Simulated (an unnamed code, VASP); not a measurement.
## ZrS: VASP beside the unnamed code

```
CELL_PARAMETERS angstrom
0.00000 2.61246 2.61246
2.61246 0.00000 2.61246
2.61246 2.61246 0.00000
ATOMIC_POSITIONS crystal
Zr 0.00000 0.00000 0.00000
S 0.50000 0.50000 0.50000
```

Alike in both runs: task single point; functional r2SCAN; k mesh 22 × 22 × 22; occupations gaussian, width 0.15 eV; no spin polarisation.

|  | VASP | unnamed code |
| --- | --- | --- |
| version | VASP 6.6.1 | unnamed code |
| potentials or method | VASP PAW PBE potentials, release 64 (Zr_sv, S), cutoff 520 eV | scalar-relativistic, plane waves, PAW |
| valence electrons in the cell | 18 | 18 |

```csv
,VASP,unnamed code,unnamed code less VASP
gap on the k mesh at the Fermi level (eV),none,none,-
pressure (GPa),0.0,0.0,0.00
```

VASP's potentials were made for PBE, not for r2SCAN. A gap of «none» marks a metal or a gap that the smearing closes.

Time and hardware:

- unnamed code: 49 s of wall time on 1 thread of an Intel Xeon at 2.5 GHz (Skylake/Cascade Lake), started by `dft run input.yaml --threads 1 --pin off --max-ram 2560MiB --backend cpu --events-out ev --progress --plain --runs-dir out`.

Each run was timed once on a shared host, so it is rough. A time includes anything else that the run computed. The unnamed code was a development build.
